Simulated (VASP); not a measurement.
# Si (Fmmm) in VASP: single point with r2SCAN

Aim: the single point of Si with r2SCAN.

Everything below comes from runs of VASP 6.6.1. Logs are shortened: lines on timing, memory, paths and dates and some standing lists are left out, and cuts for length are marked.

### 1 The cell of the first run

Symmetry: Fmmm, No. 69, orthorhombic system. Conventional cell: a = 3.844 Å, b = 9.411 Å, c = 9.411 Å, α = 90.00°, β = 90.00°, γ = 90.00°. Within 3.1 Å of Si (site symmetry mm2) lie 4 Si at 2.38 Å. Si (site symmetry m2m) has 4 Si at 2.31 to 2.38 Å within 3.1 Å.

### 2 Single point, r2SCAN (atoms displaced along a vibrational mode)

POSCAR reads:

```
Si
1.0
   -3.3273296544      3.3273296544      1.9218805215
    3.3273296544     -3.3273296544      1.9218805215
    3.3273296544      3.3273296544     -1.9218805215
Si
4
Direct
    0.1755654776      0.1755654776      0.3511309552
    0.8244345224      0.8244345224      0.6488690448
    0.1819409215      0.8180590785      0.0000000000
    0.8180590785      0.1819409215      0.0000000000
```

INCAR.step1 reads:

```
ALGO = Normal ; EDIFF = 1E-4
ENCUT = 520 ; GGA = PE
ISMEAR = 0 ; LASPH = True
LCHARG = False ; LREAL = False
LWAVE = True ; NBANDS = 16
NELM = 80 ; PREC = Accurate
SIGMA = 0.05
```

INCAR.step2 reads:

```
ALGO = Normal ; EDIFF = 1E-6
ENCUT = 520 ; ISIF = 2
ISMEAR = 0 ; ISTART = 1
LASPH = True ; LCHARG = False
LMIXTAU = True ; LREAL = False
LWAVE = False ; METAGGA = R2SCAN
NBANDS = 16 ; NELM = 80
PREC = Accurate ; SIGMA = 0.05
```

KPOINTS reads:

```
k-points
0
Gamma
  10 10 10
```

Potentials or basis: VASP PAW PBE potentials, release 64 (Si).

Run with:

```bash
$ cat potpaw_PBE.64/Si/POTCAR > POTCAR
$ cp INCAR.step1 INCAR
$ mpirun -np 1 vasp_std > vasp.out
$ cp INCAR.step2 INCAR
$ mpirun -np 1 vasp_std > vasp.out
```

OUTCAR:

```text
EDIFF = 1E-6
   ENCUT = 520
   ISIF = 2
   ISMEAR = 0
   ISTART = 1
   LASPH = True
   LREAL = False
   METAGGA = R2SCAN
   NELM = 80
   PREC = Accurate

 ion  position               nearest neighbor table
   1  0.176  0.176  0.351-   2 2.38   2 2.38   3 2.38   4 2.38
   2  0.824  0.824  0.649-   1 2.38   1 2.38   4 2.38   3 2.38
   3  0.182  0.818  0.000-   4 2.31   4 2.31   2 2.38   1 2.38
   4  0.818  0.182  0.000-   3 2.31   3 2.31   2 2.38   1 2.38

  LATTYP: Found a body centered tetragonal cell.
 ALAT       =     6.6546593088
 C/A-ratio  =     0.5776044820

  Lattice vectors:

 A1 = (  -3.3273296544,   3.3273296544,   1.9218805215)
 A2 = (   3.3273296544,  -3.3273296544,   1.9218805215)
 A3 = (   3.3273296544,   3.3273296544,  -1.9218805215)

Analysis of symmetry for initial positions (statically):
=====================================================================
 Subroutine PRICEL returns:
 Original cell was already a primitive cell.

 Routine SETGRP: Setting up the symmetry group for a
 body centered tetragonal supercell.

 Subroutine GETGRP returns: Found  8 space group operations
 (whereof  8 operations were pure point group operations)
 out of a pool of 16 trial point group operations.

The static configuration has the point symmetry D_2h.

Analysis of symmetry for dynamics (positions and initial velocities):
=====================================================================
 Subroutine PRICEL returns:
 Original cell was already a primitive cell.

 Routine SETGRP: Setting up the symmetry group for a
 body centered tetragonal supercell.

 Subroutine GETGRP returns: Found  8 space group operations
 (whereof  8 operations were pure point group operations)
 out of a pool of 16 trial point group operations.

The dynamic configuration has the point symmetry D_2h.

 Subroutine INISYM returns: Found  8 space group operations
 (whereof  8 operations are pure point group operations),
 and found     1 'primitive' translations

----------------------------------------------------------------------------------------

                                     Primitive cell

  volume of cell :      85.1095

  direct lattice vectors                    reciprocal lattice vectors
    -3.327329654  3.327329654  1.921880522     0.000000000  0.150270653  0.260161854
     3.327329654 -3.327329654  1.921880522     0.150270653  0.000000000  0.260161854
     3.327329654  3.327329654 -1.921880522     0.150270653  0.150270653  0.000000000

  length of vectors
     5.082899763  5.082899763  5.082899763     0.300442107  0.300442107  0.212514796

  position of ions in fractional coordinates (direct lattice)
     0.175565478  0.175565478  0.351130955
     0.824434522  0.824434522  0.648869045
     0.181940922  0.818059078  0.000000000
     0.818059078  0.181940922  0.000000000

  ion indices of the primitive-cell ions
   primitive index   ion index
                 1           1
                 2           2
                 3           3
                 4           4

----------------------------------------------------------------------------------------

 KPOINTS: k-points

Automatic generation of k-mesh.
 Grid dimensions read from file:
 generate k-points for:   10   10   10

 Generating k-lattice:

  Cartesian coordinates                     Fractional coordinates (reciprocal lattice)
     0.000000000  0.015027065  0.026016185     0.100000000  0.000000000  0.000000000
     0.015027065  0.000000000  0.026016185     0.000000000  0.100000000  0.000000000
     0.015027065  0.015027065  0.000000000     0.000000000  0.000000000  0.100000000

  Length of vectors
     0.030044211  0.030044211  0.021251480

  Shift w.r.t. Gamma in fractional coordinates (k-lattice)
     0.000000000  0.000000000  0.000000000

 Subroutine IBZKPT returns following result:
 ===========================================

 Found    171 irreducible k-points:

 Following reciprocal coordinates:
            Coordinates               Weight
  0.000000  0.000000  0.000000      1.000000
  0.100000 -0.000000  0.000000      8.000000
  0.200000 -0.000000  0.000000      8.000000
  0.300000 -0.000000  0.000000      8.000000
  0.400000 -0.000000  0.000000      8.000000
  0.500000  0.000000  0.000000      4.000000
[... 16 lines left out ...]
 -0.100000  0.100000  0.000000      2.000000
  0.000000  0.000000  0.100000      2.000000
 [... further k-points ...]
   k-points           NKPTS =    171   k-points in BZ     NKDIM =    171   number of bands    NBANDS=     16
   number of dos      NEDOS =    301   number of ions     NIONS =      4
   total plane-waves  NPLWV =  64000
   dimension x,y,z NGX =    40 NGY =   40 NGZ =   40
   dimension x,y,z NGXF=    80 NGYF=   80 NGZF=   80
   ions per type =               4
   NGX,Y,Z   is equivalent  to a cutoff of  13.08, 13.08, 13.08 a.u.
   NGXF,Y,Z  is equivalent  to a cutoff of  26.17, 26.17, 26.17 a.u.
 SYSTEM =  unknown system
   PREC   = accura    normal or accurate (medium, high low for compatibility)
   ISTART =      1    job   : 0-new  1-cont  2-samecut
   ICHARG =      0    charge: 1-file 2-atom 10-const
   ISPIN  =      1    spin polarized calculation?
   LNONCOLLINEAR =      F non collinear calculations
   LSORBIT =      F    spin-orbit coupling
   LASPH  =      T    aspherical Exc in radial PAW
   ENCUT  =  520.0 eV  38.22 Ry    6.18 a.u.   9.45  9.45  9.45*2*pi/ulx,y,z
   NELM   =     80;   NELMIN=  2; NELMDL=  0     # of ELM steps
   EDIFF  = 0.1E-05   stopping-criterion for ELM
   LREAL  =      F    real-space projection
   EDIFFG = 0.1E-04   stopping-criterion for IOM
   NSW    =      0    number of steps for IOM
   IBRION =     -1    ionic relax: 0-MD 1-quasi-New 2-CG
   NFREE  =      0    steps in history (QN), initial steepest desc. (CG)
   ISIF   =      2    stress and relaxation
   ISYM   =      2    0-nonsym 1-usesym 2-fastsym
   POTIM  = 0.5000    time-step for ionic-motion
   TEBEG  =    0.0;   TEEND  =   0.0 temperature during run
   PSTRESS=    0.0 pullay stress
   NELECT =      16.0000    total number of electrons
   NUPDOWN=      -1.0000    fix difference up-down
   EMIN   =  10.00;   EMAX   =-10.00  energy-range for DOS
   EFERMI =   0.00;   METHOD = LEGACY
   ISMEAR =     0;   SIGMA  =   0.05  broadening in eV -4-tet -1-fermi 0-gaus
   EFERMI_NEDOS =   21; number of points for ismear=-14 and -15
   IALGO  =     38    algorithm
   IMIX   =      4    mixing-type and parameters
     AMIX     =   0.40;   BMIX     =  1.00
     AMIX_MAG =   1.60;   BMIX_MAG =  1.00
  volume/ion in A,a.u.               =      21.28       143.59
  Fermi-wavevector in a.u.,A,eV,Ry     =   0.937826  1.772234 11.966557  0.879517
  Thomas-Fermi vector in A             =   2.064976
   LORBIT       =      0    0 simple, 1 ext, 2 COOP (PROOUT), +10 PAW based schemes
   METAGGA = R2SCAN    functional components
   LHFCALC =     F    Hartree Fock is set to
   AEXX    =    0.0000 exact exchange contribution
   IVDW    =     0    specifies the selected vdW correction
   LEPSILON=     F    determine dielectric tensor
   LRPA    =     F    only Hartree local field effects (RPA)
 non-spin polarized calculation
 Gauss-broadening in eV      SIGMA  =   0.05
  energy-cutoff  :      520.00
  volume of cell :       85.11
 maximum number of plane-waves:      2319
 NGX is ok and might be reduce to    40

 number of electron      16.0000001 magnetization

 Free energy of the ion-electron system (eV)
  ---------------------------------------------------
  ext. energy  EPLUGINS =         0.00000000
  ---------------------------------------------------
  free energy    TOTEN  =       -34.59829929 eV

  energy without entropy =      -34.59829928  energy(sigma->0) =      -34.59829929

 E-fermi :   5.6582     XC(G=0):  -9.5307

 val. band max:        5.4814199663   @ k =   0.5000   0.5000   0.5000
 cond. band min:       5.8491360103   @ k =  -0.1000  -0.2000   0.1000
 fundamental gap:      0.3677160440
 Fermi energy:         5.6582429971

 k-point     1 :       0.0000    0.0000    0.0000
  band No.  band energies     occupation
      1      -7.2716      2.00000
      2      -2.8032      2.00000
      3      -0.4607      2.00000
      4      -0.4289      2.00000
      5       1.4190      2.00000
      6       3.5162      2.00000
[... 8 lines left out ...]
     15      11.1445      0.00000
     16      12.8629      0.00000

 k-point     2 :       0.1000   -0.0000    0.0000
  band No.  band energies     occupation
      1      -7.1552      2.00000
      2      -2.8301      2.00000
      3      -0.5946      2.00000
      4      -0.2732      2.00000
      5       1.5157      2.00000
      6       2.9605      2.00000
[... 8 lines left out ...]
     15      10.6886      0.00000
     16      13.4306      0.00000

 k-point     3 :       0.2000   -0.0000    0.0000
  band No.  band energies     occupation
      1      -6.8124      2.00000
      2      -2.8470      2.00000
      3      -1.0278      2.00000
      4       0.0067      2.00000
      5       1.6609      2.00000
      6       2.0069      2.00000
[... 8 lines left out ...]
     15      11.0255      0.00000
     16      12.7555      0.00000

 k-point     4 :       0.3000   -0.0000    0.0000
  band No.  band energies     occupation
      1      -6.2675      2.00000
      2      -2.7693      2.00000
      3      -1.7733      2.00000
      4      -0.1976      2.00000
      5       1.2323      2.00000
      6       1.7716      2.00000
[... 8 lines left out ...]
     15      12.0274      0.00000
     16      12.5874      0.00000

 k-point     5 :       0.4000   -0.0000    0.0000
  band No.  band energies     occupation
      1      -5.6041      2.00000
      2      -2.7733      2.00000
      3      -2.5033      2.00000
      4      -0.7501      2.00000
      5       0.8931      2.00000
      6       1.7516      2.00000
[... 8 lines left out ...]
     15      11.7644      0.00000
     16      13.4539      0.00000

 k-point     6 :       0.5000    0.0000    0.0000
  band No.  band energies     occupation
      1      -5.1942      2.00000
      2      -3.2510      2.00000
      3      -2.4163      2.00000
      4      -1.0419      2.00000
      5       0.8088      2.00000
      6       1.7371      2.00000
[... 8 lines left out ...]
     15      11.3471      0.00000
     16      13.5703      0.00000
[... 267 lines left out ...]
 k-point    21 :      -0.2000    0.1000   -0.0000
  band No.  band energies     occupation
      1      -7.0371      2.00000
      2      -3.2773      2.00000
      3      -0.7355      2.00000
      4       0.0442      2.00000
      5       1.9889      2.00000
      6       2.8354      2.00000
[... 8 lines left out ...]
     15      11.0747      0.00000
     16      13.7199      0.00000

 k-point    22 :      -0.1000    0.0000    0.2000
  band No.  band energies     occupation
      1      -7.0449      2.00000
      2      -3.2195      2.00000
      3      -0.7914      2.00000
      4      -0.0114      2.00000
      5       2.0328      2.00000
      6       2.8865      2.00000
[... 8 lines left out ...]
     15      11.0778      0.00000
     16      13.6293      0.00000

 k-point    23 :      -0.1000    0.1000    0.0000
  band No.  band energies     occupation
      1      -7.2120      2.00000
      2      -3.0674      2.00000
      3      -0.4142      2.00000
      4      -0.3806      2.00000
      5       1.7062      2.00000
      6       3.4580      2.00000
[... 8 lines left out ...]
     15      11.2662      0.00000
     16      13.0832      0.00000

 k-point    24 :       0.0000    0.0000    0.1000
  band No.  band energies     occupation
      1      -7.2157      2.00000
      2      -3.0334      2.00000
      3      -0.4460      2.00000
      4      -0.4158      2.00000
      5       1.7338      2.00000
      6       3.5037      2.00000
[... 8 lines left out ...]
     15      11.2610      0.00000
     16      13.0858      0.00000

 [... further k-points ...]

------------------------ aborting loop because EDIFF is reached ----------------------------------------

  FORCE on cell =-STRESS in cart. coord.  units (eV):
  Direction    XX          YY          ZZ          XY          YZ          ZX
  --------------------------------------------------------------------------------------
  -------------------------------------------------------------------------------------
  Total       -0.1269917     -0.1269917      0.0131029     -0.4497344      0.0000000      0.0000000
  in kB       -2.3906052     -2.3906052      0.2466611     -8.4662021      0.0000000      0.0000000
  external PRESSURE =      -1.5115164 kB  Pullay stress =       0.0000000 kB

 VOLUME and BASIS-vectors are now :
 -----------------------------------------------------------------------------
  energy-cutoff  :      520.00
  volume of cell :       85.11
      direct lattice vectors                 reciprocal lattice vectors
    -3.327329654  3.327329654  1.921880522     0.000000000  0.150270653  0.260161854
     3.327329654 -3.327329654  1.921880522     0.150270653  0.000000000  0.260161854
     3.327329654  3.327329654 -1.921880522     0.150270653  0.150270653  0.000000000

 POSITION                                       TOTAL-FORCE (eV/Angst)
 -----------------------------------------------------------------------------------
      1.16833      1.16833      0.00000         0.365795      0.365795     -0.000000
      2.15900      2.15900      1.92188        -0.365795     -0.365795      0.000000
      2.11657     -2.11657      1.92188         0.383328     -0.383328     -0.000000
     -2.11657      2.11657      1.92188        -0.383328      0.383328     -0.000000
 -----------------------------------------------------------------------------------
    total drift:                                0.000000     -0.000000      0.000000

  FREE ENERGIE OF THE ION-ELECTRON SYSTEM (eV)
  ---------------------------------------------------
  free  energy   TOTEN  =       -34.5982992851 eV

  energy  without entropy=      -34.5982992849  energy(sigma->0) =      -34.59829929
```

Wall time 30 min (1 thread of AMD EPYC 7R13, shared host); peak memory 0.32 GiB.

What came out:

- Free energy: -34.5983 eV
- Pressure: -0.2 GPa
- Largest force: 0.542 eV/Å
- Band gap on the k mesh: 0.37 eV (least direct gap 0.47 eV)

Forces on the atoms (eV/Å):
```
Si   0.366  0.366  0.000
Si  -0.366 -0.366  0.000
Si   0.383 -0.383  0.000
Si  -0.383  0.383  0.000
```

Stress tensor (GPa, compression positive):
```
-0.24 -0.85  0.00
-0.85 -0.24  0.00
 0.00  0.00  0.02
```

Caveat: the cell differs from its parent crystal (atoms displaced along a vibrational mode); the PAW data sets were made with another functional, which shifts forces and pressure a little. A k mesh can miss the band edges.
